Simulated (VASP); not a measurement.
A run of VASP 6.6.1 is set up as follows.

File INCAR:

```
PREC = Accurate
ENCUT = 520
EDIFF = 1E-6
ISMEAR = -1
SIGMA = 0.06122561905347299
LREAL = F
LASPH = T
NELM = 100
ALGO = Normal
ISIF = 2
LWAVE = F
LCHARG = T
GGA = PE
LELF = T
LVHAR = T
NBANDS = 37
```

The input KPOINTS:

```
regular mesh
0
Gamma
  13 13 13
```

The input POSCAR:

```
C2O3
1.0
    4.3294321848      0.0000000000      0.0000000000
    0.0000000000      4.3294321848      0.0000000000
    0.0000000000      0.0000000000      4.3294321848
C O
4 6
Direct
    0.2500000000      0.2500000000      0.2500000000
    0.7500000000      0.7500000000      0.2500000000
    0.7500000000      0.2500000000      0.7500000000
    0.2500000000      0.7500000000      0.7500000000
    0.5000000000      0.0000000000      0.0000000000
    0.0000000000      0.5000000000      0.0000000000
    0.0000000000      0.0000000000      0.5000000000
    0.5000000000      0.5000000000      0.0000000000
    0.5000000000      0.0000000000      0.5000000000
    0.0000000000      0.5000000000      0.5000000000
```

Potentials or basis: VASP PAW PBE potentials, release 64 (C, O).

Command:

```sh
$ cat potpaw_PBE.64/C/POTCAR potpaw_PBE.64/O/POTCAR > POTCAR
$ mpirun -np 1 vasp_std > vasp.out
```

**Question.** What does it give for the band gap on the k mesh?

**Answer.** Zero (bands 26 and 27 overlap by 0.80 eV).

**Question.** Estimate the pressure.

**Answer.** 6.6 GPa.

Caveat: the cell stands under pressure.

Run time: the PBE single point behind this (10 atoms in its input) took 1.7 min on one MPI rank of Intel Xeon Platinum 8488C (Sapphire Rapids). The host was shared with other jobs, which can slow a run.
